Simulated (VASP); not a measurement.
# BaO (Fm-3m) in VASP: further runs

The runs below take BaO through single point, relaxation of cell and atoms, with LDA.

All numbers are computed with VASP 6.6.1; they aren't measurements. Logs are shortened: lines on timing, memory, paths and dates and some standing lists are left out, and cuts for length are marked.

## (1) The cell of the first run

The structure is cubic, space group Fm-3m (No. 225). The conventional cell has a = 5.434 Å, b = 5.434 Å, c = 5.434 Å, α = 90.00°, β = 90.00°, γ = 90.00°. Ba (site symmetry m-3m) has 6 O at 2.72 Å within 3.6 Å. Within 3.6 Å of O (site symmetry m-3m) lie 6 Ba at 2.72 Å.

## (2) Single point, LDA

Contents of INCAR:

```
SYSTEM = BaO
PREC = Accurate ; ENCUT = 600
EDIFF = 1E-6 ; ISMEAR = 0
SIGMA = 0.02 ; LREAL = .False.
LASPH = .True. ; NELM = 120
ALGO = Normal ; ISIF = 2
LWAVE = .False. ; LCHARG = .True.
GGA = CA ; LELF = .True.
LVHAR = .True. ; NBANDS = 15
GGA_COMPAT = .False.
```

Contents of KPOINTS:

```
Automatic mesh
0
Gamma
  8 8 8
  0 0 0
```

Contents of POSCAR:

```
BaO
1.0
    0.0000000000      2.7169876876      2.7169876876
    2.7169876876      0.0000000000      2.7169876876
    2.7169876876      2.7169876876      0.0000000000
Ba O
1 1
Direct
    0.0000000000      0.0000000000      0.0000000000
    0.5000000000      0.5000000000      0.5000000000
```

Potentials or basis: VASP PAW LDA potentials, release 64 (Ba_sv, O).

The run is started by

```bash
$ cat potpaw_LDA.64/Ba_sv/POTCAR potpaw_LDA.64/O/POTCAR > POTCAR
$ mpirun -np 1 vasp_std > vasp.out
```

OUTCAR:

```text
SYSTEM = BaO
   PREC = Accurate
   ENCUT = 600
   EDIFF = 1E-6
   ISMEAR = 0
   LREAL = .False.
   LASPH = .True.
   NELM = 120
   ISIF = 2
   GGA = CA

 ion  position               nearest neighbor table
   1  0.000  0.000  0.000-   2 2.72   2 2.72   2 2.72   2 2.72   2 2.72   2 2.72
   2  0.500  0.500  0.500-   1 2.72   1 2.72   1 2.72   1 2.72   1 2.72   1 2.72

  LATTYP: Found a face centered cubic cell.
 ALAT       =     5.4339753752

  Lattice vectors:

 A1 = (   0.0000000000,   2.7169876876,   2.7169876876)
 A2 = (   2.7169876876,   0.0000000000,   2.7169876876)
 A3 = (   2.7169876876,   2.7169876876,   0.0000000000)

Analysis of symmetry for initial positions (statically):
=====================================================================
 Subroutine PRICEL returns:
 Original cell was already a primitive cell.

 Routine SETGRP: Setting up the symmetry group for a
 face centered cubic supercell.

 Subroutine GETGRP returns: Found 48 space group operations
 (whereof 48 operations were pure point group operations)
 out of a pool of 48 trial point group operations.

The static configuration has the point symmetry O_h .

Analysis of symmetry for dynamics (positions and initial velocities):
=====================================================================
 Subroutine PRICEL returns:
 Original cell was already a primitive cell.

 Routine SETGRP: Setting up the symmetry group for a
 face centered cubic supercell.

 Subroutine GETGRP returns: Found 48 space group operations
 (whereof 48 operations were pure point group operations)
 out of a pool of 48 trial point group operations.

The dynamic configuration has the point symmetry O_h .

 Subroutine INISYM returns: Found 48 space group operations
 (whereof 48 operations are pure point group operations),
 and found     1 'primitive' translations

----------------------------------------------------------------------------------------

                                     Primitive cell

  volume of cell :      40.1137

  direct lattice vectors                    reciprocal lattice vectors
     0.000000000  2.716987688  2.716987688    -0.184027334  0.184027334  0.184027334
     2.716987688  0.000000000  2.716987688     0.184027334 -0.184027334  0.184027334
     2.716987688  2.716987688  0.000000000     0.184027334  0.184027334 -0.184027334

  length of vectors
     3.842400837  3.842400837  3.842400837     0.318744692  0.318744692  0.318744692

  position of ions in fractional coordinates (direct lattice)
     0.000000000  0.000000000  0.000000000
     0.500000000  0.500000000  0.500000000

  ion indices of the primitive-cell ions
   primitive index   ion index
                 1           1
                 2           2

----------------------------------------------------------------------------------------

 KPOINTS: Automatic mesh

Automatic generation of k-mesh.
 Grid dimensions read from file:
 generate k-points for:    8    8    8

 Generating k-lattice:

  Cartesian coordinates                     Fractional coordinates (reciprocal lattice)
    -0.023003417  0.023003417  0.023003417     0.125000000  0.000000000  0.000000000
     0.023003417 -0.023003417  0.023003417     0.000000000  0.125000000  0.000000000
     0.023003417  0.023003417 -0.023003417     0.000000000  0.000000000  0.125000000

  Length of vectors
     0.039843087  0.039843087  0.039843087

  Shift w.r.t. Gamma in fractional coordinates (k-lattice)
     0.000000000  0.000000000  0.000000000

 Subroutine IBZKPT returns following result:
 ===========================================

 Found     29 irreducible k-points:

 Following reciprocal coordinates:
            Coordinates               Weight
  0.000000  0.000000  0.000000      1.000000
  0.125000  0.000000  0.000000      8.000000
  0.250000  0.000000  0.000000      8.000000
  0.375000  0.000000  0.000000      8.000000
  0.500000  0.000000  0.000000      4.000000
  0.125000  0.125000  0.000000      6.000000
[... 16 lines left out ...]
  0.500000  0.250000  0.125000     48.000000
 -0.375000  0.250000  0.125000     24.000000
 [... further k-points ...]
   k-points           NKPTS =     29   k-points in BZ     NKDIM =     29   number of bands    NBANDS=     15
   number of dos      NEDOS =    301   number of ions     NIONS =      2
   total plane-waves  NPLWV =  32768
   dimension x,y,z NGX =    32 NGY =   32 NGZ =   32
   dimension x,y,z NGXF=    64 NGYF=   64 NGZF=   64
   ions per type =               1   1
   NGX,Y,Z   is equivalent  to a cutoff of  13.85, 13.85, 13.85 a.u.
   NGXF,Y,Z  is equivalent  to a cutoff of  27.69, 27.69, 27.69 a.u.
 SYSTEM =  BaO
   PREC   = accura    normal or accurate (medium, high low for compatibility)
   ISTART =      0    job   : 0-new  1-cont  2-samecut
   ICHARG =      2    charge: 1-file 2-atom 10-const
   ISPIN  =      1    spin polarized calculation?
   LNONCOLLINEAR =      F non collinear calculations
   LSORBIT =      F    spin-orbit coupling
   LASPH  =      T    aspherical Exc in radial PAW
   ENCUT  =  600.0 eV  44.10 Ry    6.64 a.u.   7.67  7.67  7.67*2*pi/ulx,y,z
   NELM   =    120;   NELMIN=  2; NELMDL= -5     # of ELM steps
   EDIFF  = 0.1E-05   stopping-criterion for ELM
   LREAL  =      F    real-space projection
   EDIFFG = 0.1E-04   stopping-criterion for IOM
   NSW    =      0    number of steps for IOM
   IBRION =     -1    ionic relax: 0-MD 1-quasi-New 2-CG
   NFREE  =      0    steps in history (QN), initial steepest desc. (CG)
   ISIF   =      2    stress and relaxation
   ISYM   =      2    0-nonsym 1-usesym 2-fastsym
   POTIM  = 0.5000    time-step for ionic-motion
   TEBEG  =    0.0;   TEEND  =   0.0 temperature during run
   PSTRESS=    0.0 pullay stress
   NELECT =      16.0000    total number of electrons
   NUPDOWN=      -1.0000    fix difference up-down
   EMIN   =  10.00;   EMAX   =-10.00  energy-range for DOS
   EFERMI =   0.00;   METHOD = LEGACY
   ISMEAR =     0;   SIGMA  =   0.02  broadening in eV -4-tet -1-fermi 0-gaus
   EFERMI_NEDOS =   21; number of points for ismear=-14 and -15
   IALGO  =     38    algorithm
   IMIX   =      4    mixing-type and parameters
     AMIX     =   0.40;   BMIX     =  1.00
     AMIX_MAG =   1.60;   BMIX_MAG =  1.00
  volume/ion in A,a.u.               =      20.06       135.35
  Fermi-wavevector in a.u.,A,eV,Ry     =   1.205084  2.277278 19.758739  1.452226
  Thomas-Fermi vector in A             =   2.340790
   LORBIT       =      0    0 simple, 1 ext, 2 COOP (PROOUT), +10 PAW based schemes
   GGA     = CA    functional components
   LHFCALC =     F    Hartree Fock is set to
   AEXX    =    0.0000 exact exchange contribution
   IVDW    =     0    specifies the selected vdW correction
   LEPSILON=     F    determine dielectric tensor
   LRPA    =     F    only Hartree local field effects (RPA)
 non-spin polarized calculation
 Gauss-broadening in eV      SIGMA  =   0.02
  energy-cutoff  :      600.00
  volume of cell :       40.11
 maximum number of plane-waves:      1363
   NGX = 15   NGY = 15   NGZ = 15

 number of electron      15.9999998 magnetization

 Free energy of the ion-electron system (eV)
  ---------------------------------------------------
  ext. energy  EPLUGINS =         0.00000000
  ---------------------------------------------------
  free energy    TOTEN  =       -13.10497456 eV

  energy without entropy =      -13.10497456  energy(sigma->0) =      -13.10497456

 E-fermi :   2.0617     XC(G=0): -10.3316

 val. band max:        1.9689674393   @ k =   0.5000   0.5000   0.0000
 cond. band min:       3.5665640138   @ k =   0.5000   0.5000   0.0000
 fundamental gap:      1.5975965745
 Fermi energy:         2.0616950733

 k-point     1 :       0.0000    0.0000    0.0000
  band No.  band energies     occupation
      1     -23.8228      2.00000
      2     -12.9099      2.00000
      3      -8.2092      2.00000
      4      -8.2092      2.00000
      5      -8.2092      2.00000
      6       1.4401      2.00000
      7       1.4401      2.00000
      8       1.4401      2.00000
      9       5.5286      0.00000
     10       6.5116      0.00000
     11       6.5116      0.00000
     12       6.5116      0.00000
     13       8.9762      0.00000
     14       8.9762      0.00000
     15      11.6549      0.00000

 k-point     2 :       0.1250    0.0000    0.0000
  band No.  band energies     occupation
      1     -23.7758      2.00000
      2     -13.0500      2.00000
      3      -8.2420      2.00000
      4      -8.2302      2.00000
      5      -8.2302      2.00000
      6       1.0742      2.00000
      7       1.2128      2.00000
      8       1.2128      2.00000
      9       6.1688      0.00000
     10       6.4074      0.00000
     11       6.8258      0.00000
     12       6.8258      0.00000
     13       9.4206      0.00000
     14       9.4206      0.00000
     15      12.7039      0.00000

 k-point     3 :       0.2500    0.0000    0.0000
  band No.  band energies     occupation
      1     -23.6587      2.00000
      2     -13.3878      2.00000
      3      -8.3152      2.00000
      4      -8.2793      2.00000
      5      -8.2793      2.00000
      6       0.3910      2.00000
      7       0.7328      2.00000
      8       0.7328      2.00000
      9       6.2788      0.00000
     10       7.6805      0.00000
     11       7.6805      0.00000
     12       7.8662      0.00000
     13      10.5125      0.00000
     14      10.5125      0.00000
     15      14.9824      0.00000
[... 343 lines left out ...]
 k-point    23 :       0.5000    0.2500    0.1250
  band No.  band energies     occupation
      1     -23.4769      2.00000
      2     -13.5947      2.00000
      3      -8.9567      2.00000
      4      -8.7724      2.00000
      5      -8.3292      2.00000
      6       0.2599      2.00000
      7       0.5429      2.00000
      8       1.2671      2.00000
      9       5.9119      0.00000
     10       7.9763      0.00000
     11       9.4997      0.00000
     12       9.6457      0.00000
     13      11.8030      0.00000
     14      13.3062      0.00000
     15      14.9569      0.00000

 k-point    24 :      -0.3750    0.2500    0.1250
  band No.  band energies     occupation
      1     -23.4356      2.00000
      2     -13.6601      2.00000
      3      -8.9813      2.00000
      4      -8.9531      2.00000
      5      -8.3137      2.00000
      6       0.1305      2.00000
      7       0.8596      2.00000
      8       0.9177      2.00000
      9       6.7175      0.00000
     10       7.3493      0.00000
     11       9.9951      0.00000
     12      10.1095      0.00000
     13      12.4295      0.00000
     14      14.0148      0.00000
     15      14.3705      0.00000

 [... further k-points ...]

------------------------ aborting loop because EDIFF is reached ----------------------------------------

  FORCE on cell =-STRESS in cart. coord.  units (eV):
  Direction    XX          YY          ZZ          XY          YZ          ZX
  --------------------------------------------------------------------------------------
  -------------------------------------------------------------------------------------
  Total        0.5491046      0.5491046      0.5491046     -0.0000000     -0.0000000      0.0000000
  in kB       21.9317174     21.9317174     21.9317174     -0.0000000     -0.0000000      0.0000000
  external PRESSURE =      21.9317174 kB  Pullay stress =       0.0000000 kB

 VOLUME and BASIS-vectors are now :
 -----------------------------------------------------------------------------
  energy-cutoff  :      600.00
  volume of cell :       40.11
      direct lattice vectors                 reciprocal lattice vectors
     0.000000000  2.716987688  2.716987688    -0.184027334  0.184027334  0.184027334
     2.716987688  0.000000000  2.716987688     0.184027334 -0.184027334  0.184027334
     2.716987688  2.716987688  0.000000000     0.184027334  0.184027334 -0.184027334

 POSITION                                       TOTAL-FORCE (eV/Angst)
 -----------------------------------------------------------------------------------
      0.00000      0.00000      0.00000        -0.000000      0.000000      0.000000
      2.71699      2.71699      2.71699         0.000000     -0.000000     -0.000000
 -----------------------------------------------------------------------------------
    total drift:                                0.000000     -0.000000      0.000000

  FREE ENERGIE OF THE ION-ELECTRON SYSTEM (eV)
  ---------------------------------------------------
  free  energy   TOTEN  =       -13.1049745604 eV

  energy  without entropy=      -13.1049745604  energy(sigma->0) =      -13.10497456
```

Wall time 15 s (1 thread of Intel Xeon Platinum 8488C (Sapphire Rapids), shared host); peak memory 0.16 GiB.

Results:

- Free energy: -13.1050 eV
- Pressure: 2.2 GPa
- Band gap on the k mesh: 1.60 eV

Levels at points of the mesh, in eV from the valence-band top:
```
           k point  band 4  band 5  band 6  band 7  band 8  band 9  band 10  band 11  band 12  band 13
(0.00, 0.00, 0.00)  -10.18  -10.18   -0.53   -0.53   -0.53    3.56     4.54     4.54     4.54     7.01
(0.50, 0.00, 0.00)  -10.31  -10.31   -2.33   -1.80   -1.80    4.86     7.28     7.28     8.25    10.97
(0.50, 0.50, 0.00)  -10.90  -10.90   -0.26   -0.26    0.00    1.60     6.16     9.16     9.50    10.15
```

Caveat: spin-orbit coupling is left out, which moves the levels of the heavy elements.

(Continued in part 2 of 2.)
